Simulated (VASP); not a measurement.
A run of VASP 6.6.1 is set up as follows.

INCAR

```
ALGO = Normal
EDIFF = 1E-6
ENCUT = 520
GGA = PE
ISIF = 2
ISMEAR = 0
LASPH = T
LCHARG = F
LREAL = F
LWAVE = F
NBANDS = 17
NELM = 80
PREC = Accurate
SIGMA = 0.03
```

File KPOINTS:

```
k-points
0
Gamma
  10 10 10
```

The input POSCAR:

```
SnTe
1.0
    0.0000000000      3.2327813382      3.2327813382
    3.2327813382      0.0000000000      3.2327813382
    3.2327813382      3.2327813382      0.0000000000
Sn Te
1 1
Direct
    0.0000000000      0.0000000000      0.0000000000
    0.5000000000      0.5000000000      0.5000000000
```

Potentials or basis: VASP PAW PBE potentials, release 64 (Sn_d, Te).

The run is started by

```bash
$ cat potpaw_PBE.64/Sn_d/POTCAR potpaw_PBE.64/Te/POTCAR > POTCAR
$ mpirun -np 1 vasp_std > vasp.out
```

Question: Predict the band gap on the k mesh.

Answer: 0.12 eV.

Question: What does it give for the pressure?

Answer: -1.0 GPa.

Caveat: semilocal functionals underestimate gaps, and a narrow one can read as zero; spin-orbit coupling is left out, which moves the levels of the heavy elements. A k mesh can miss the band edges.

Time and hardware: the PBE single point behind this (2 atoms in its input) needed 23 s of wall time on one MPI rank of Intel Xeon 6975P-C (Granite Rapids). The host was shared with other jobs, which can slow a run.
